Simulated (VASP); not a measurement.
# Al72AgO108 (a cell with a defect) in VASP: a series of runs, part 2 of 2

VASP 6.6.1. The steps go on from the part before.

## (3) Single point, PBE

File INCAR:

```
ALGO = Normal
EDIFF = 1E-7
ENCUT = 520
GGA = PE
ISIF = 2
ISMEAR = -1
LASPH = True
LCHARG = False
LREAL = Auto
LUSENCCL = False
LWAVE = False
NBANDS = 534
NELECT = 874.0
NELM = 100
PREC = Accurate
SIGMA = 0.01
```

File KPOINTS:

```
k-points
0
Gamma
  1 1 1
```

File POSCAR:

```
Al72AgO108
1.0
   -7.2118252900     12.4912478100      0.0000000000
  -14.4236505700      0.0000000000      0.0000000000
   -4.8078835200      2.7758328500      8.7484141900
Al O Ag
72 108 1
Direct
    0.1212868907      0.1144406662      0.4704358882
    0.0514106085      0.0473487540      0.2768510895
    0.2792368187      0.2855448381      0.2260426812
    0.2164047250      0.2156053685      0.0288612307
    0.1203187781      0.1156686321      0.9716911906
    0.0529750677      0.0447843437      0.7780278634
[... 173 lines left out ...]
    0.9161722468      0.8135368550      0.8759088029
    0.5933641099      0.3773699492     -0.1450138245
```

Potentials or basis: VASP PAW PBE potentials, release 64 (Al, O, Ag).

Launch:

```bash
> cat potpaw_PBE.64/Al/POTCAR potpaw_PBE.64/O/POTCAR potpaw_PBE.64/Ag/POTCAR > POTCAR
> mpirun -np 1 vasp_gam > vasp.out
```

OUTCAR:

```text
EDIFF = 1E-7
   ENCUT = 520
   GGA = PE
   ISIF = 2
   ISMEAR = -1
   LASPH = True
   LREAL = Auto
   NELECT = 874.0
   NELM = 100
   PREC = Accurate

 ion  position               nearest neighbor table
   1  0.121  0.114  0.470-  78 1.85  74 1.86  77 1.88  79 1.98 105 1.99 154 1.99   6 2.69  56 2.76
                            24 2.80   8 2.84  26 3.19   2 3.26  10 3.27
   2  0.051  0.047  0.277- 150 1.85 101 1.87  74 1.87  99 1.96 148 1.99  73 2.00   5 2.67  19 2.79
                            67 2.81  51 2.82  49 3.23  17 3.23   1 3.26
   3  0.279  0.286  0.226-  75 1.86 109 1.88  88 1.89  86 1.96  78 1.98 113 2.01   8 2.64  10 2.77
                            26 2.86  34 2.87  28 3.11   4 3.25  12 3.30
   4  0.216  0.216  0.029-  73 1.86  76 1.87  75 1.88 119 1.98  92 1.99  84 2.00   7 2.67  29 2.80
                             5 2.81  13 2.83  51 3.22   3 3.25  19 3.25
   5  0.120  0.116  0.972-  83 1.86  84 1.86  80 1.87  73 1.97  99 1.98 148 2.00   2 2.67  20 2.80
                             4 2.81  52 2.82  30 3.22   6 3.27  14 3.29
   6  0.053  0.045  0.778- 107 1.86 156 1.86  80 1.87 105 1.97 154 1.99  79 2.00   1 2.69  55 2.77
                            23 2.78  71 2.82  21 3.19  53 3.21   5 3.27
   7  0.284  0.283  0.723-  81 1.87 115 1.88  94 1.88  84 1.97 119 1.98  92 1.99   4 2.67  30 2.80
                            14 2.81  38 2.81   8 3.24  16 3.25  32 3.26
   8  0.220  0.214  0.528-  79 1.84  82 1.86  81 1.88 113 1.94  78 1.99  86 2.01   3 2.64  25 2.79
                             1 2.84   9 2.84  55 3.05  23 3.23   7 3.24
   9  0.116  0.450  0.475-  90 1.85  89 1.88  86 1.88 166 1.95  81 1.99  91 2.01  14 2.67  64 2.80
[... 77 lines left out ...]
  48  0.549  0.883  0.528- 139 1.87 141 1.87 142 1.87 138 1.99 110 1.99 173 2.00  43 2.68  25 2.80
                            65 2.81  41 2.81  39 3.24  23 3.24  47 3.25
  49  0.788  0.115  0.466- 146 1.84 150 1.88 149 1.89 151 1.89 177 2.02 118 2.02  54 2.72  72 2.81
                            56 2.84  32 2.85   2 3.23  50 3.23  58 3.27  31 3.28
  50  0.716  0.050  0.276- 146 1.87 173 1.87 114 1.87 171 1.99 112 2.01 145 2.01  53 2.69  43 2.81
                            27 2.81  67 2.82  49 3.23  25 3.25  65 3.26
  51  0.953  0.283  0.216-  73 1.86 147 1.87 160 1.87 158 1.96 150 1.99  77 2.00  56 2.65   2 2.82
                            10 2.83  58 2.84  52 3.21   4 3.22  60 3.26
  52  0.885  0.215  0.027- 148 1.86 147 1.87 145 1.89 164 1.95 156 1.98  83 2.03  55 2.71  53 2.82
                             5 2.82  61 2.86  51 3.21  67 3.24  27 3.29  62 3.35
  53  0.791  0.113  0.969- 155 1.81 152 1.87 156 1.90 171 1.94 145 2.00 112 2.04  50 2.69  68 2.79
                            52 2.82  28 3.07   6 3.21  62 3.25  54 3.26 181 3.48
  54  0.720  0.045  0.778- 179 1.84 152 1.86 120 1.95 177 1.98 118 1.99 151 2.04  31 2.71  49 2.72
[... 361 lines left out ...]
  ---------------------------------------------------
  ext. energy  EPLUGINS =         0.00000000
  ---------------------------------------------------
  free energy    TOTEN  =     -1346.48030168 eV

  energy without entropy =    -1346.48030168  energy(sigma->0) =    -1346.48030168

 E-fermi :   7.1359     XC(G=0): -11.5916

 val. band max:        6.8485881203   @ k =   0.0000   0.0000   0.0000
 cond. band min:      10.8808251676   @ k =   0.0000   0.0000   0.0000
 fundamental gap:      4.0322370472
 Fermi energy:         7.1358967285

 k-point     1 :       0.0000    0.0000    0.0000
  band No.  band energies     occupation
      1     -13.1423      2.00000
      2     -12.6918      2.00000
      3     -12.6226      2.00000
      4     -12.6129      2.00000
      5     -12.5666      2.00000
      6     -12.4899      2.00000
[... 441 lines left out ...]
    448      14.2539      0.00000
    449      14.3029      0.00000
 [bands above 449 left out]

------------------------ aborting loop because EDIFF is reached ----------------------------------------

  FORCE on cell =-STRESS in cart. coord.  units (eV):
  Direction    XX          YY          ZZ          XY          YZ          ZX
  --------------------------------------------------------------------------------------
  -------------------------------------------------------------------------------------
  Total       21.5072402     34.8486170     22.5391279      5.7496929    -15.2751880     -5.9104779
  in kB       21.8617496     35.4230357     22.9106461      5.8444665    -15.5269728     -6.0079019
  external PRESSURE =      26.7318104 kB  Pullay stress =       0.0000000 kB

 VOLUME and BASIS-vectors are now :
 -----------------------------------------------------------------------------
  energy-cutoff  :      520.00
  volume of cell :     1576.20
      direct lattice vectors                 reciprocal lattice vectors
    -7.211825290 12.491247810  0.000000000     0.000000000  0.080056053 -0.025401429
   -14.423650570  0.000000000  0.000000000    -0.069330576 -0.040028027 -0.025401429
    -4.807883520  2.775832850  8.748414190     0.000000000  0.000000000  0.114306431

 POSITION                                       TOTAL-FORCE (eV/Angst)
 -----------------------------------------------------------------------------------
     -4.78715      2.82088      4.11557        -0.003814      0.003687     -0.007965
     -2.38477      1.41067      2.42201         0.000029     -0.000324      0.007527
     -7.21919      4.11547      1.97751        -0.002289      0.000481     -0.014540
     -4.80925      2.78328      0.25249        -0.000754      0.000793      0.009930
     -7.20786      4.20018      8.50076         0.002365      0.000288     -0.005178
     -4.76867      2.82140      6.80651         0.001453      0.003658      0.004529
[... 173 lines left out ...]
    -22.55271     13.87551      7.66281         0.001826     -0.004154     -0.001020
    -13.83296      9.78516      7.47977        -0.000467     -0.016683      0.010990
 -----------------------------------------------------------------------------------
    total drift:                                0.024520     -0.016070      0.009727

  FREE ENERGIE OF THE ION-ELECTRON SYSTEM (eV)
  ---------------------------------------------------
  free  energy   TOTEN  =     -1346.4803016835 eV

  energy  without entropy=    -1346.4803016835  energy(sigma->0) =    -1346.48030168
```

Run time: 4.9 min. Hardware: 1 × NVIDIA H100 80GB with 1 thread of AMD EPYC 7R13 (Zen 3), shared host; peak memory 2.3 GiB.

What came out:

```
Free energy   : -1346.4803 eV
Largest force : 0.041 eV/Å
```

Caveat: the k points lie up to 0.72 Å⁻¹ apart; the cell carries a net charge on a neutralising background, which shifts energy and pressure; the cell is charged against a uniform background, so pressure and absolute levels hang on convention.
